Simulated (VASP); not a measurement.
# AcTe in VASP: further runs

Runs on AcTe. Level: PBE. Tasks: single point.

All numbers are computed with VASP 6.6.1; they aren't measurements. Logs are shortened: lines on timing, memory, paths and dates and some standing lists are left out, and cuts for length are marked.

### Step 1. The cell of the first run

Symmetry: Fm-3m, No. 225, cubic system. Conventional cell: a = 6.894 Å, b = 6.894 Å, c = 6.894 Å, α = 90.00°, β = 90.00°, γ = 90.00°. Within 4.5 Å of Ac (site symmetry m-3m) lie 6 Te at 3.45 Å. Te (site symmetry m-3m) has 6 Ac at 3.45 Å within 4.5 Å.

### Step 2. Single point, PBE

Contents of INCAR:

```
  PREC = Accurate
  ENCUT = 520
  EDIFF = 1E-7
  ISMEAR = 0
  SIGMA = 0.05
  LREAL = False
  LASPH = True
  NELM = 100
  ALGO = Normal
  ISIF = 2
  LWAVE = False
  LCHARG = True
  GGA = PE
  LELF = True
  LVHAR = True
  NBANDS = 16
```

Contents of KPOINTS:

```
Automatic mesh
0
Gamma
  10 10 10
```

Contents of POSCAR:

```
AcTe
1.0
    0.0000000000      3.4468989848      3.4468989848
    3.4468989848      0.0000000000      3.4468989848
    3.4468989848      3.4468989848      0.0000000000
Ac Te
1 1
Direct
    0.5000000000      0.5000000000      0.5000000000
    0.0000000000      0.0000000000      0.0000000000
```

Potentials or basis: VASP PAW PBE potentials, release 64 (Ac, Te).

Run with:

```console
$ cat potpaw_PBE.64/Ac/POTCAR potpaw_PBE.64/Te/POTCAR > POTCAR
$ mpirun -np 1 vasp_std > vasp.out
```

OUTCAR:

```text
PREC = Accurate
   ENCUT = 520
   EDIFF = 1E-7
   ISMEAR = 0
   LREAL = False
   LASPH = True
   NELM = 100
   ISIF = 2
   GGA = PE

 ion  position               nearest neighbor table
   1  0.500  0.500  0.500-   2 3.45   2 3.45   2 3.45   2 3.45   2 3.45   2 3.45
   2  0.000  0.000  0.000-   1 3.45   1 3.45   1 3.45   1 3.45   1 3.45   1 3.45

  LATTYP: Found a face centered cubic cell.
 ALAT       =     6.8937979696

  Lattice vectors:

 A1 = (   0.0000000000,   3.4468989848,   3.4468989848)
 A2 = (   3.4468989848,   0.0000000000,   3.4468989848)
 A3 = (   3.4468989848,   3.4468989848,   0.0000000000)

Analysis of symmetry for initial positions (statically):
=====================================================================
 Subroutine PRICEL returns:
 Original cell was already a primitive cell.

 Routine SETGRP: Setting up the symmetry group for a
 face centered cubic supercell.

 Subroutine GETGRP returns: Found 48 space group operations
 (whereof 48 operations were pure point group operations)
 out of a pool of 48 trial point group operations.

The static configuration has the point symmetry O_h .

Analysis of symmetry for dynamics (positions and initial velocities):
=====================================================================
 Subroutine PRICEL returns:
 Original cell was already a primitive cell.

 Routine SETGRP: Setting up the symmetry group for a
 face centered cubic supercell.

 Subroutine GETGRP returns: Found 48 space group operations
 (whereof 48 operations were pure point group operations)
 out of a pool of 48 trial point group operations.

The dynamic configuration has the point symmetry O_h .

 Subroutine INISYM returns: Found 48 space group operations
 (whereof 48 operations are pure point group operations),
 and found     1 'primitive' translations

----------------------------------------------------------------------------------------

                                     Primitive cell

  volume of cell :      81.9060

  direct lattice vectors                    reciprocal lattice vectors
     0.000000000  3.446898985  3.446898985    -0.145057921  0.145057921  0.145057921
     3.446898985  0.000000000  3.446898985     0.145057921 -0.145057921  0.145057921
     3.446898985  3.446898985  0.000000000     0.145057921  0.145057921 -0.145057921

  length of vectors
[... 75 lines left out ...]
   ICHARG =      2    charge: 1-file 2-atom 10-const
   ISPIN  =      1    spin polarized calculation?
   LNONCOLLINEAR =      F non collinear calculations
   LSORBIT =      F    spin-orbit coupling
   LASPH  =      T    aspherical Exc in radial PAW
   ENCUT  =  520.0 eV  38.22 Ry    6.18 a.u.   9.06  9.06  9.06*2*pi/ulx,y,z
   NELM   =    100;   NELMIN=  2; NELMDL= -5     # of ELM steps
   EDIFF  = 0.1E-06   stopping-criterion for ELM
   LREAL  =      F    real-space projection
   EDIFFG = 0.1E-05   stopping-criterion for IOM
   NSW    =      0    number of steps for IOM
   IBRION =     -1    ionic relax: 0-MD 1-quasi-New 2-CG
   NFREE  =      0    steps in history (QN), initial steepest desc. (CG)
   ISIF   =      2    stress and relaxation
   ISYM   =      2    0-nonsym 1-usesym 2-fastsym
   POTIM  = 0.5000    time-step for ionic-motion
   TEBEG  =    0.0;   TEEND  =   0.0 temperature during run
   PSTRESS=    0.0 pullay stress
   NELECT =      17.0000    total number of electrons
   NUPDOWN=      -1.0000    fix difference up-down
   EMIN   =  10.00;   EMAX   =-10.00  energy-range for DOS
   EFERMI =   0.00;   METHOD = LEGACY
   ISMEAR =     0;   SIGMA  =   0.05  broadening in eV -4-tet -1-fermi 0-gaus
   EFERMI_NEDOS =   21; number of points for ismear=-14 and -15
   IALGO  =     38    algorithm
   IMIX   =      4    mixing-type and parameters
     AMIX     =   0.40;   BMIX     =  1.00
     AMIX_MAG =   1.60;   BMIX_MAG =  1.00
  volume/ion in A,a.u.               =      40.95       276.36
  Fermi-wavevector in a.u.,A,eV,Ry     =   0.969287  1.831688 12.782920  0.939518
  Thomas-Fermi vector in A             =   2.099327
   LORBIT       =      0    0 simple, 1 ext, 2 COOP (PROOUT), +10 PAW based schemes
   GGA     = PE    functional components
   LHFCALC =     F    Hartree Fock is set to
   AEXX    =    0.0000 exact exchange contribution
   IVDW    =     0    specifies the selected vdW correction
   LEPSILON=     F    determine dielectric tensor
   LRPA    =     F    only Hartree local field effects (RPA)
 non-spin polarized calculation
 Gauss-broadening in eV      SIGMA  =   0.05
  energy-cutoff  :      520.00
  volume of cell :       81.91
 maximum number of plane-waves:      2229
   NGX = 19   NGY = 19   NGZ = 19

 number of electron      17.0000000 magnetization

 Free energy of the ion-electron system (eV)
  ---------------------------------------------------
  ext. energy  EPLUGINS =         0.00000000
  ---------------------------------------------------
  free energy    TOTEN  =       -10.08865012 eV

  energy without entropy =      -10.08677721  energy(sigma->0) =      -10.08771367

 E-fermi :   6.6486     XC(G=0):  -9.0264

 val. band max:        6.5993178295   @ k =   0.1000   0.0000   0.0000
 cond. band min:       6.6490308300   @ k =  -0.4000   0.4000   0.2000
 fundamental gap:      0.0497130005
 Fermi energy:         6.6486326987

 k-point     1 :       0.0000    0.0000    0.0000
  band No.  band energies     occupation
      1     -29.9884      2.00000
      2      -9.6187      2.00000
      3      -9.6187      2.00000
      4      -9.6187      2.00000
      5      -5.6298      2.00000
      6       3.9411      2.00000
[... 433 lines left out ...]
      3      -9.6945      2.00000
      4      -9.6861      2.00000
      5      -5.2189      2.00000
      6       2.3772      2.00000
[... 8 lines left out ...]
     15      10.1569      0.00000
     16      10.6277      0.00000

 [... further k-points ...]
[... 5 lines left out ...]
  --------------------------------------------------------------------------------------
  -------------------------------------------------------------------------------------
  Total       -1.9336389     -1.9336389     -1.9336389     -0.0000000     -0.0000000     -0.0000000
  in kB      -37.8242480    -37.8242480    -37.8242480     -0.0000000     -0.0000000     -0.0000000
  external PRESSURE =     -37.8242480 kB  Pullay stress =       0.0000000 kB

 VOLUME and BASIS-vectors are now :
 -----------------------------------------------------------------------------
  energy-cutoff  :      520.00
  volume of cell :       81.91
      direct lattice vectors                 reciprocal lattice vectors
     0.000000000  3.446898985  3.446898985    -0.145057921  0.145057921  0.145057921
     3.446898985  0.000000000  3.446898985     0.145057921 -0.145057921  0.145057921
     3.446898985  3.446898985  0.000000000     0.145057921  0.145057921 -0.145057921

 POSITION                                       TOTAL-FORCE (eV/Angst)
 -----------------------------------------------------------------------------------
      3.44690      3.44690      3.44690         0.000000     -0.000000     -0.000000
      0.00000      0.00000      0.00000        -0.000000      0.000000      0.000000
 -----------------------------------------------------------------------------------
    total drift:                                0.000000      0.000000      0.000000

  FREE ENERGIE OF THE ION-ELECTRON SYSTEM (eV)
  ---------------------------------------------------
  free  energy   TOTEN  =       -10.0886501213 eV

  energy  without entropy=      -10.0867772117  energy(sigma->0) =      -10.08771367
```

OSZICAR:

```text
N       E                     dE             d eps       ncg     rms          rms(c)
DAV:   1     0.121667070109E+03    0.12167E+03   -0.58653E+03  1504   0.845E+02
DAV:   2     0.391306339852E+01   -0.11775E+03   -0.11229E+03  1568   0.219E+02
DAV:   3    -0.947890716408E+01   -0.13392E+02   -0.13120E+02  2648   0.723E+01
DAV:   4    -0.101473554482E+02   -0.66845E+00   -0.66706E+00  2416   0.144E+01
DAV:   5    -0.101675227051E+02   -0.20167E-01   -0.20160E-01  2416   0.213E+00    0.990E+00
DAV:   6    -0.100928885013E+02    0.74634E-01   -0.16119E-01  2032   0.182E+00    0.631E+00
DAV:   7    -0.100910665552E+02    0.18219E-02   -0.16502E-01  2408   0.206E+00    0.692E-01
DAV:   8    -0.100884808528E+02    0.25857E-02   -0.27978E-02  2000   0.821E-01    0.109E-01
DAV:   9    -0.100886255928E+02   -0.14474E-03   -0.15688E-03  2216   0.282E-01    0.641E-02
DAV:  10    -0.100886441682E+02   -0.18575E-04   -0.12236E-04  2104   0.671E-02    0.371E-02
DAV:  11    -0.100886517136E+02   -0.75454E-05   -0.27775E-05  2416   0.331E-02    0.776E-03
DAV:  12    -0.100886508937E+02    0.81995E-06   -0.18386E-06  2088   0.979E-03    0.733E-03
DAV:  13    -0.100886498827E+02    0.10110E-05   -0.13640E-06  2400   0.608E-03    0.179E-03
DAV:  14    -0.100886500957E+02   -0.21307E-06   -0.17982E-07  1624   0.296E-03    0.456E-04
DAV:  15    -0.100886501213E+02   -0.25621E-07   -0.25837E-08  1712   0.168E-03
   1 F= -.10088650E+02 E0= -.10087714E+02  d E =-.187291E-02
```

stdout:

```text
POSCAR found type information on POSCAR AcTe
 POSCAR found :  2 types and       2 ions
 scaLAPACK will be used
 LDA part: xc-table for (Slater+PW92), standard interpolation
 POSCAR, INCAR and KPOINTS ok, starting setup
 FFT: planning ... GRIDC
 FFT: planning ... GRID_SOFT
 FFT: planning ... GRID
 WAVECAR not read
 entering main loop
```

Wall time 50 s (1 thread of Intel Xeon Platinum 8488C (Sapphire Rapids), shared host); peak memory 0.26 GiB.

What came out:

- Free energy: -10.0887 eV
- Pressure: -3.8 GPa
- Band gap on the k mesh: zero (an odd number of electrons rules out a gap without spin polarisation)

Caveat: the cell stands under tension; spin-orbit coupling is left out, which moves the levels of the heavy elements; an odd number of electrons without spin polarisation forces a metal; a magnetic or distorted state may lie lower.

### Step 3. Single point, PBE

This run uses another cell than the first one, of 37.86 Å³/atom.

Contents of INCAR:

```
SYSTEM = AcTe
PREC = Accurate
ENCUT = 520
EDIFF = 1E-6
ISMEAR = 0
SIGMA = 0.05
LREAL = .False.
LASPH = .True.
NELM = 100
ALGO = Normal
ISIF = 2
LWAVE = .False.
LCHARG = .False.
GGA = PE
NBANDS = 16
```

Contents of KPOINTS:

```
Automatic mesh
0
Gamma
  10 10 10
  0 0 0
```

Contents of POSCAR:

```
AcTe
1.0
    0.0000000000      3.3467743597      3.3467743597
    3.3802421033      0.0000000000      3.3467743597
    3.3802421033      3.3467743597      0.0000000000
Ac Te
1 1
Direct
    0.5000000000      0.5000000000      0.5000000000
    0.0000000000      0.0000000000      0.0000000000
```

Potentials or basis: VASP PAW PBE potentials, release 64 (Ac, Te).

Run with:

```console
$ cat potpaw_PBE.64/Ac/POTCAR potpaw_PBE.64/Te/POTCAR > POTCAR
$ mpirun -np 1 vasp_std > vasp.out
```

OUTCAR:

```text
SYSTEM = AcTe
   PREC = Accurate
   ENCUT = 520
   EDIFF = 1E-6
   ISMEAR = 0
   LREAL = .False.
   LASPH = .True.
   NELM = 100
   ISIF = 2
   GGA = PE

 ion  position               nearest neighbor table
   1  0.500  0.500  0.500-   2 3.35   2 3.35   2 3.35   2 3.35   2 3.38   2 3.38
   2  0.000  0.000  0.000-   1 3.35   1 3.35   1 3.35   1 3.35   1 3.38   1 3.38

  LATTYP: Found a body centered tetragonal cell.
 ALAT       =     4.7330536897
 C/A-ratio  =     1.4283556980

  Lattice vectors:

 A1 = (   3.3802421033,   0.0000000000,   3.3467743597)
 A2 = (   3.3802421033,   0.0000000000,  -3.3467743597)
[... 627 lines left out ...]
      6       2.9431      2.00000
[... 8 lines left out ...]
     15      10.9964      0.00000
     16      11.5390      0.00000

 [... further k-points ...]
[... 5 lines left out ...]
  --------------------------------------------------------------------------------------
  -------------------------------------------------------------------------------------
  Total       -0.5738014     -0.0737402     -0.0737402      0.0000000      0.0000000      0.0000000
  in kB      -12.1406378     -1.5602147     -1.5602147      0.0000000      0.0000000      0.0000000
  external PRESSURE =      -5.0870224 kB  Pullay stress =       0.0000000 kB

 VOLUME and BASIS-vectors are now :
 -----------------------------------------------------------------------------
  energy-cutoff  :      520.00
  volume of cell :       75.72
      direct lattice vectors                 reciprocal lattice vectors
     0.000000000  3.346774360  3.346774360    -0.147918399  0.149397583  0.149397583
     3.380242103  0.000000000  3.346774360     0.147918399 -0.149397583  0.149397583
     3.380242103  3.346774360  0.000000000     0.147918399  0.149397583 -0.149397583

 POSITION                                       TOTAL-FORCE (eV/Angst)
 -----------------------------------------------------------------------------------
      3.38024      3.34677      3.34677         0.000000     -0.000000      0.000000
      0.00000      0.00000      0.00000         0.000000      0.000000     -0.000000
 -----------------------------------------------------------------------------------
    total drift:                                0.000000      0.000000      0.000000

  FREE ENERGIE OF THE ION-ELECTRON SYSTEM (eV)
  ---------------------------------------------------
  free  energy   TOTEN  =       -10.1749590274 eV

  energy  without entropy=      -10.1732099158  energy(sigma->0) =      -10.17408447
```

stdout:

```text
POSCAR found type information on POSCAR AcTe
 POSCAR found :  2 types and       2 ions
 scaLAPACK will be used
 LDA part: xc-table for (Slater+PW92), standard interpolation
 POSCAR, INCAR and KPOINTS ok, starting setup
 FFT: planning ... GRIDC
 FFT: planning ... GRID_SOFT
 FFT: planning ... GRID
 WAVECAR not read
 entering main loop
```

Run time: 87 s. Hardware: 1 thread of Intel Xeon Platinum 8488C (Sapphire Rapids), shared host; peak memory 0.32 GiB.

What came out:

* Free energy: -10.1750 eV
* Pressure: -0.5 GPa
* Band gap on the k mesh: zero (an odd number of electrons rules out a gap without spin polarisation)

Levels at points of the mesh, in eV from the Fermi level:
| k point | band 7 | band 8 | band 9 | band 10 | band 11 | band 12 |
| --- | --- | --- | --- | --- | --- | --- |
| (0.00, 0.00, 0.00) | -2.68 | -2.68 | -0.06 | 0.02 | 0.02 | 0.17 |
| (0.50, 0.00, 0.00) | -4.03 | -4.03 | 1.23 | 2.23 | 2.36 | 2.39 |
| (0.50, 0.50, 0.00) | -2.99 | -2.96 | -1.62 | 1.57 | 1.88 | 3.33 |
| (0.00, 0.50, 0.50) | -2.95 | -2.95 | -1.62 | 1.59 | 1.85 | 3.40 |

Caveat: spin-orbit coupling is left out, which moves the levels of the heavy elements; an odd number of electrons without spin polarisation forces a metal; a magnetic or distorted state may lie lower.

### Step 4. Single point, PBE (35.99 Å³/atom)

This run uses another cell than the first one, of 35.99 Å³/atom.

Contents of INCAR:

```
SYSTEM = AcTe
ALGO = Fast
EDIFF = 1E-6
ENCUT = 520
GGA = PE
ISIF = 2
ISMEAR = 0
LASPH = .True.
LCHARG = .False.
LREAL = .False.
LWAVE = .False.
NBANDS = 16
NELM = 100
PREC = Accurate
SIGMA = 0.05
```

Contents of KPOINTS:

```
k-points
0
Gamma
  10 10 10
  0 0 0
```

Contents of POSCAR:

```
AcTe
1.0
    0.0000000000      3.3015421344      3.3015421344
    3.3015421344      0.0000000000      3.3015421344
    3.3015421344      3.3015421344      0.0000000000
Ac Te
1 1
Direct
    0.5000000000      0.5000000000      0.5000000000
    0.0000000000      0.0000000000      0.0000000000
```

Run with:

```console
$ cat potpaw_PBE.64/Ac/POTCAR potpaw_PBE.64/Te/POTCAR > POTCAR
$ mpirun -np 1 vasp_std > vasp.out
```

It took 72 s on 1 thread of Intel Xeon Platinum 8488C (Sapphire Rapids), shared host; peak memory 0.26 GiB.

It converged, with:

| Item | Value |
| --- | --- |
| Free energy | -10.1568 eV |
| Pressure | 2.2 GPa |
| Band gap on the k mesh | zero (an odd number of electrons rules out a gap without spin polarisation) |

Levels at points of the mesh, in eV from the Fermi level:
```csv
k point,band 5,band 6,band 7,band 8,band 9,band 10,band 11,band 12,band 13,band 14
"(0.00, 0.00, 0.00)",-12.55,-2.67,-2.67,-2.67,-0.01,-0.01,-0.01,0.48,0.83,0.83
"(0.50, 0.00, 0.00)",-11.23,-5.58,-4.12,-4.12,1.29,2.41,2.54,2.54,2.95,2.95
"(0.50, 0.50, 0.00)",-12.20,-3.57,-2.91,-2.91,-1.72,1.86,2.01,3.48,3.72,3.75
```

Caveat: spin-orbit coupling is left out, which moves the levels of the heavy elements; an odd number of electrons without spin polarisation forces a metal; a magnetic or distorted state may lie lower.

### Step 5. The runs side by side

```csv
cell,gap on the mesh (eV),pressure (GPa)
"a = 4.875 Å, angles 60.0°, 2 atoms",none,-3.8
"a = 4.733, b = 4.757, c = 4.757 Å, angles 59.7, 60.2, 60.2°, 2 atoms",none,-0.5
"a = 4.669 Å, angles 60.0°, 2 atoms",none,2.2
```

Alike in all rows: task single point; level PBE; potentials or basis VASP PAW PBE potentials, release 64 (Ac, Te); no spin polarisation; k mesh 10 × 10 × 10; cutoff (eV) 520; smearing gaussian 0.05 eV.

Caveats: spin-orbit coupling is left out, which moves the levels of the heavy elements; an odd number of electrons without spin polarisation forces a metal; a magnetic or distorted state may lie lower; the cell stands under tension (at least some runs).

Total energies depend on the potentials used, so only differences within one code and one set of settings carry meaning.

The gap in the log of VASP goes by the Fermi energy; the results here count the filled bands.